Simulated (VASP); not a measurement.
# Hf3H4 (Cmmm) in VASP: single point with PBE

Aim: the single point of Hf3H4 with PBE.

Program: VASP 6.6.1. These are calculated values, not measurements. Logs are shortened: lines on timing, memory, paths and dates and some standing lists are left out, and cuts for length are marked.

**1. The cell of the first run**

The structure is orthorhombic, space group Cmmm (No. 65). The conventional cell has a = 6.338 Å, b = 8.503 Å, c = 3.178 Å, α = 90.00°, β = 90.00°, γ = 90.00°. Hf (site symmetry 2/m) has 6 H at 2.14 to 2.24 Å within 2.8 Å. Within 2.7 Å of Hf (site symmetry mmm) lie 6 H at 2.08 Å. H (site symmetry 2mm) has 4 Hf at 2.08 to 2.14 Å and 1 H at 2.67 Å within 2.7 Å. Within 2.8 Å of H (site symmetry m2m) lie 5 Hf at 2.08 to 2.24 Å.

The cell was generated, and may not be a known phase.

**2. Single point, PBE**

Contents of INCAR:

```
SYSTEM = Hf3H4
PREC     = Accurate       ! precision mode
ENCUT    = 500            ! plane-wave cutoff, eV
EDIFF    = 1E-6           ! SCF threshold, eV
ISMEAR   = 0              ! smearing method
SIGMA    = 0.2            ! smearing width, eV
LREAL    = .False.        ! projectors in reciprocal space
LASPH    = .True.         ! aspherical terms in the spheres
NELM     = 120            ! most SCF steps
ALGO     = Normal         ! electronic algorithm
ISIF     = 2              ! what is computed and relaxed
LWAVE    = .False.        ! write WAVECAR
LCHARG   = .True.         ! write CHGCAR
GGA      = PE             ! functional
LELF     = .True.         ! ELF
LVHAR    = .True.       
NBANDS   = 26             ! bands
GGA_COMPAT= .False.
```

Contents of KPOINTS:

```
regular mesh
0
Gamma
  3 3 5
  0 0 0
```

Contents of POSCAR:

```
Hf3H4
1.0
    3.1688752880     -4.2514814049      0.0000000000
    3.1688752880      4.2514814049      0.0000000000
    0.0000000000      0.0000000000      3.1779720618
Hf H
3 4
Direct
    0.5000000000      0.0000000000      0.5000000000
    0.0000000000      0.5000000000      0.5000000000
    0.0000000000      0.0000000000      0.0000000000
    0.2107267831      0.2107267831      0.5000000000
    0.7892732169      0.7892732169      0.5000000000
    0.7549051582      0.2450948418      0.0000000000
    0.2450948418      0.7549051582      0.0000000000
```

Potentials or basis: VASP PAW PBE potentials, release 64 (Hf_pv, H).

On the command line:

```sh
> cat potpaw_PBE.64/Hf_pv/POTCAR potpaw_PBE.64/H/POTCAR > POTCAR
> mpirun -np 1 vasp_std > vasp.out
```

OUTCAR:

```text
SYSTEM = Hf3H4
   PREC = Accurate
   ENCUT = 500
   EDIFF = 1E-6
   ISMEAR = 0
   LREAL = .False.
   LASPH = .True.
   NELM = 120
   ISIF = 2
   GGA = PE

 ion  position               nearest neighbor table
   1  0.500  0.000  0.500-   4 2.14   5 2.14   6 2.24   7 2.24   6 2.24   7 2.24   3 3.09   3 3.09
                             3 3.09   3 3.09   2 3.17   2 3.17
   2  0.000  0.500  0.500-   4 2.14   5 2.14   6 2.24   7 2.24   6 2.24   7 2.24   3 3.09   3 3.09
                             3 3.09   3 3.09   1 3.17   1 3.17
   3  0.000  0.000  0.000-   4 2.08   5 2.08   4 2.08   5 2.08   6 2.08   7 2.08   1 3.09   2 3.09
                             1 3.09   2 3.09   2 3.09   2 3.09   1 3.09   1 3.09
   4  0.211  0.211  0.500-   3 2.08   3 2.08   1 2.14   2 2.14
   5  0.789  0.789  0.500-   3 2.08   3 2.08   1 2.14   2 2.14
   6  0.755  0.245  0.000-   3 2.08   2 2.24   1 2.24   1 2.24   2 2.24
   7  0.245  0.755  0.000-   3 2.08   2 2.24   1 2.24   1 2.24   2 2.24

  LATTYP: Found a base centered orthorhombic cell.
 ALAT       =     6.3377505760
 B/A-ratio  =     1.3416373377
 C/A-ratio  =     0.5014353316

  Lattice vectors:

 A1 = (   3.1688752880,  -4.2514814049,   0.0000000000)
 A2 = (   3.1688752880,   4.2514814049,   0.0000000000)
 A3 = (   0.0000000000,   0.0000000000,   3.1779720618)

Analysis of symmetry for initial positions (statically):
=====================================================================
 Subroutine PRICEL returns:
 Original cell was already a primitive cell.

 Routine SETGRP: Setting up the symmetry group for a
 base centered orthorhombic supercell.

 Subroutine GETGRP returns: Found  8 space group operations
 (whereof  8 operations were pure point group operations)
 out of a pool of  8 trial point group operations.

The static configuration has the point symmetry D_2h.

Analysis of symmetry for dynamics (positions and initial velocities):
=====================================================================
 Subroutine PRICEL returns:
 Original cell was already a primitive cell.

 Routine SETGRP: Setting up the symmetry group for a
 base centered orthorhombic supercell.

 Subroutine GETGRP returns: Found  8 space group operations
 (whereof  8 operations were pure point group operations)
 out of a pool of  8 trial point group operations.

The dynamic configuration has the point symmetry D_2h.

 Subroutine INISYM returns: Found  8 space group operations
 (whereof  8 operations are pure point group operations),
 and found     1 'primitive' translations

----------------------------------------------------------------------------------------

                                     Primitive cell

  volume of cell :      85.6299

  direct lattice vectors                    reciprocal lattice vectors
     3.168875288 -4.251481405  0.000000000     0.157784688 -0.117606065  0.000000000
     3.168875288  4.251481405  0.000000000     0.157784688  0.117606065  0.000000000
     0.000000000  0.000000000  3.177972062     0.000000000  0.000000000  0.314666077

  length of vectors
     5.302533803  5.302533803  3.177972062     0.196792262  0.196792262  0.314666077

  position of ions in fractional coordinates (direct lattice)
     0.500000000  0.000000000  0.500000000
     0.000000000  0.500000000  0.500000000
     0.000000000  0.000000000  0.000000000
     0.210726783  0.210726783  0.500000000
     0.789273217  0.789273217  0.500000000
     0.754905158  0.245094842  0.000000000
     0.245094842  0.754905158  0.000000000

  ion indices of the primitive-cell ions
   primitive index   ion index
                 1           1
                 2           2
                 3           3
                 4           4
                 5           5
                 6           6
                 7           7

----------------------------------------------------------------------------------------

 KPOINTS: regular mesh

Automatic generation of k-mesh.
 Grid dimensions read from file:
 generate k-points for:    3    3    5

 Generating k-lattice:

  Cartesian coordinates                     Fractional coordinates (reciprocal lattice)
     0.052594896 -0.039202022  0.000000000     0.333333333  0.000000000  0.000000000
     0.052594896  0.039202022  0.000000000     0.000000000  0.333333333  0.000000000
     0.000000000  0.000000000  0.062933215     0.000000000  0.000000000  0.200000000

  Length of vectors
     0.065597421  0.065597421  0.062933215

  Shift w.r.t. Gamma in fractional coordinates (k-lattice)
     0.000000000  0.000000000  0.000000000

 Subroutine IBZKPT returns following result:
 ===========================================

 Found     12 irreducible k-points:

 Following reciprocal coordinates:
            Coordinates               Weight
  0.000000  0.000000  0.000000      1.000000
  0.333333  0.000000  0.000000      4.000000
  0.333333  0.333333  0.000000      2.000000
 -0.333333  0.333333  0.000000      2.000000
  0.000000  0.000000  0.200000      2.000000
  0.333333  0.000000  0.200000      8.000000
  0.333333  0.333333  0.200000      4.000000
 -0.333333  0.333333  0.200000      4.000000
  0.000000  0.000000  0.400000      2.000000
  0.333333  0.000000  0.400000      8.000000
  0.333333  0.333333  0.400000      4.000000
 -0.333333  0.333333  0.400000      4.000000
   k-points           NKPTS =     12   k-points in BZ     NKDIM =     12   number of bands    NBANDS=     26
   number of dos      NEDOS =    301   number of ions     NIONS =      7
   total plane-waves  NPLWV =  38400
   dimension x,y,z NGX =    40 NGY =   40 NGZ =   24
   dimension x,y,z NGXF=    80 NGYF=   80 NGZF=   48
   ions per type =               3   4
   NGX,Y,Z   is equivalent  to a cutoff of  12.54, 12.54, 12.55 a.u.
   NGXF,Y,Z  is equivalent  to a cutoff of  25.08, 25.08, 25.11 a.u.
 SYSTEM =  Hf3H4
   PREC   = accura    normal or accurate (medium, high low for compatibility)
   ISTART =      0    job   : 0-new  1-cont  2-samecut
   ICHARG =      2    charge: 1-file 2-atom 10-const
   ISPIN  =      1    spin polarized calculation?
   LNONCOLLINEAR =      F non collinear calculations
   LSORBIT =      F    spin-orbit coupling
   LASPH  =      T    aspherical Exc in radial PAW
   ENCUT  =  500.0 eV  36.75 Ry    6.06 a.u.   9.67  9.67  5.79*2*pi/ulx,y,z
   NELM   =    120;   NELMIN=  2; NELMDL= -5     # of ELM steps
   EDIFF  = 0.1E-05   stopping-criterion for ELM
   LREAL  =      F    real-space projection
   EDIFFG = 0.1E-04   stopping-criterion for IOM
   NSW    =      0    number of steps for IOM
   IBRION =     -1    ionic relax: 0-MD 1-quasi-New 2-CG
   NFREE  =      0    steps in history (QN), initial steepest desc. (CG)
   ISIF   =      2    stress and relaxation
   ISYM   =      2    0-nonsym 1-usesym 2-fastsym
   POTIM  = 0.5000    time-step for ionic-motion
   TEBEG  =    0.0;   TEEND  =   0.0 temperature during run
   PSTRESS=    0.0 pullay stress
   NELECT =      34.0000    total number of electrons
   NUPDOWN=      -1.0000    fix difference up-down
   EMIN   =  10.00;   EMAX   =-10.00  energy-range for DOS
   EFERMI =   0.00;   METHOD = LEGACY
   ISMEAR =     0;   SIGMA  =   0.20  broadening in eV -4-tet -1-fermi 0-gaus
   EFERMI_NEDOS =   21; number of points for ismear=-14 and -15
   IALGO  =     38    algorithm
   IMIX   =      4    mixing-type and parameters
     AMIX     =   0.40;   BMIX     =  1.00
     AMIX_MAG =   1.60;   BMIX_MAG =  1.00
  volume/ion in A,a.u.               =      12.23        82.55
  Fermi-wavevector in a.u.,A,eV,Ry     =   1.203260  2.273831 19.698970  1.447833
  Thomas-Fermi vector in A             =   2.339018
   LORBIT       =      0    0 simple, 1 ext, 2 COOP (PROOUT), +10 PAW based schemes
   GGA     = PE    functional components
   LHFCALC =     F    Hartree Fock is set to
   AEXX    =    0.0000 exact exchange contribution
   IVDW    =     0    specifies the selected vdW correction
   LEPSILON=     F    determine dielectric tensor
   LRPA    =     F    only Hartree local field effects (RPA)
 non-spin polarized calculation
 Gauss-broadening in eV      SIGMA  =   0.20
  energy-cutoff  :      500.00
  volume of cell :       85.63
 maximum number of plane-waves:      2180
 NGX is ok and might be reduce to    40

 number of electron      33.9999998 magnetization

 Free energy of the ion-electron system (eV)
  ---------------------------------------------------
  ext. energy  EPLUGINS =         0.00000000
  ---------------------------------------------------
  free energy    TOTEN  =       -44.06457056 eV

  energy without entropy =      -43.99282647  energy(sigma->0) =      -44.02869851

 E-fermi :   3.9680     XC(G=0): -10.5555

 val. band max:        3.9446943452   @ k =  -0.3333   0.3333   0.2000
 cond. band min:       4.0061307086   @ k =   0.3333   0.3333   0.0000
 fundamental gap:      0.0614363634
 Fermi energy:         3.9679639081

 k-point     1 :       0.0000    0.0000    0.0000
  band No.  band energies     occupation
      1     -27.2195      2.00000
      2     -27.1304      2.00000
      3     -27.1152      2.00000
      4     -26.7110      2.00000
      5     -26.6804      2.00000
      6     -26.6024      2.00000
[... 18 lines left out ...]
     25       8.4437      0.00000
     26      10.0251      0.00000

 k-point     2 :       0.3333    0.0000    0.0000
  band No.  band energies     occupation
      1     -27.1371      2.00000
      2     -27.0753      2.00000
      3     -27.0430      2.00000
      4     -26.7940      2.00000
      5     -26.6565      2.00000
      6     -26.6144      2.00000
[... 18 lines left out ...]
     25       7.9853      0.00000
[... 260 lines left out ...]
     25       8.9734      0.00000
     26       9.3236      0.00000

 k-point    12 :      -0.3333    0.3333    0.4000
  band No.  band energies     occupation
      1     -27.1496      2.00000
      2     -27.1022      2.00000
      3     -27.0926      2.00000
      4     -27.0241      2.00000
      5     -26.9583      2.00000
      6     -26.5987      2.00000
[... 18 lines left out ...]
     25       9.1570      0.00000
     26       9.5928      0.00000

------------------------ aborting loop because EDIFF is reached ----------------------------------------

  FORCE on cell =-STRESS in cart. coord.  units (eV):
  Direction    XX          YY          ZZ          XY          YZ          ZX
  --------------------------------------------------------------------------------------
  -------------------------------------------------------------------------------------
  Total       -0.4107469     -0.1313793     -0.2585974      0.0000000      0.0000000      0.0000000
  in kB       -7.6852750     -2.4581706     -4.8384840      0.0000000      0.0000000      0.0000000
  external PRESSURE =      -4.9939765 kB  Pullay stress =       0.0000000 kB

 VOLUME and BASIS-vectors are now :
 -----------------------------------------------------------------------------
  energy-cutoff  :      500.00
  volume of cell :       85.63
      direct lattice vectors                 reciprocal lattice vectors
     3.168875288 -4.251481405  0.000000000     0.157784688 -0.117606065  0.000000000
     3.168875288  4.251481405  0.000000000     0.157784688  0.117606065  0.000000000
     0.000000000  0.000000000  3.177972062     0.000000000  0.000000000  0.314666077

 POSITION                                       TOTAL-FORCE (eV/Angst)
 -----------------------------------------------------------------------------------
      1.58444     -2.12574      1.58899         0.000000      0.000000      0.000000
      1.58444      2.12574      1.58899         0.000000      0.000000      0.000000
      0.00000      0.00000      0.00000         0.000000      0.000000      0.000000
      1.33553      0.00000      1.58899        -0.053000      0.000000      0.000000
      5.00222      0.00000      1.58899         0.053000      0.000000     -0.000000
      3.16888     -2.16745      0.00000         0.000000      0.038736      0.000000
      3.16888      2.16745      0.00000         0.000000     -0.038736     -0.000000
 -----------------------------------------------------------------------------------
    total drift:                                0.000000     -0.000000     -0.000000

  FREE ENERGIE OF THE ION-ELECTRON SYSTEM (eV)
  ---------------------------------------------------
  free  energy   TOTEN  =       -44.0645705586 eV

  energy  without entropy=      -43.9928264695  energy(sigma->0) =      -44.02869851
```

Wall time 25 s (1 thread of Intel Xeon 8481C, shared host); peak memory 0.19 GiB.

Results:

```
Free energy            : -44.0646 eV
Pressure               : -0.5 GPa
Largest force          : 0.053 eV/Å
Band gap on the k mesh : zero (bands 17 and 18 overlap by 0.51 eV)
```

Forces on the atoms (eV/Å):
```
Hf   0.000  0.000  0.000
Hf   0.000  0.000  0.000
Hf   0.000  0.000  0.000
H   -0.053  0.000  0.000
H    0.053  0.000  0.000
H    0.000  0.039  0.000
H    0.000 -0.039  0.000
```

Caveat: the k points lie up to 0.41 Å⁻¹ apart, too coarse for converged energies and pressures of a metal; spin-orbit coupling is left out, which moves the levels of the heavy elements.

The gap in the log of VASP goes by the Fermi energy; the results here count the filled bands.